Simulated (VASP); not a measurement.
Set up this calculation in VASP 6.6.1, as the native input.

* Task: single point
* Functional: LDA
* Potentials or basis: VASP PAW LDA potentials, release 64 (In_d, P)
* Cutoff: 400 eV
* k mesh: 9 × 9 × 1
* Occupations: gaussian, width 0.02 eV
* Spin: no spin polarisation
* Dipole correction: yes
* Further INCAR settings: ALGO = Normal; EDIFF = 1e-06; NBANDS = 16; NELMDL = -8

The structure of InP lies in POSCAR:

```
InP
1.0
    4.0790000000      0.0000000000      0.0000000000
   -2.0395000000      3.5325176220      0.0000000000
    0.0000000000      0.0000000000     28.0000000000
In P
1 1
Direct
    0.3333333333      0.6666666667      0.5076607143
    0.6666666667      0.3333333333      0.4923392857
```

The input as run:

INCAR

```
SYSTEM = InP
ALGO = Normal ; DIPOL = 0.5 0.5 0.500
EDIFF = 1E-6 ; ENCUT = 400
GGA = CA ; GGA_COMPAT = .False.
IDIPOL = 3 ; ISIF = 2
ISMEAR = 0 ; LASPH = .True.
LCHARG = .True. ; LDIPOL = .True.
LELF = .True. ; LREAL = .False.
LVACPOTAV = .True. ; LVHAR = .True.
LWAVE = .False. ; NBANDS = 16
NELM = 120 ; NELMDL = -8
PREC = Accurate ; SIGMA = 0.02
```

KPOINTS

```
k-points
0
Gamma
  9 9 1
  0 0 0
```

Potentials or basis: VASP PAW LDA potentials, release 64 (In_d, P).

The run is started by

```sh
$ cat potpaw_LDA.64/In_d/POTCAR potpaw_LDA.64/P/POTCAR > POTCAR
$ mpirun -np 1 vasp_std > vasp.out
```

It gave:

```
Largest force          : 0.128 eV/Å
Band gap on the k mesh : 1.41 eV (least direct gap 1.53 eV)
```

Caveat: spin-orbit coupling is left out, which moves the levels of the heavy elements.

It took 120 s on 1 thread of Intel(R) Xeon(R) Processor (Emerald Rapids), on a shared host, peak memory 0.31 GiB.
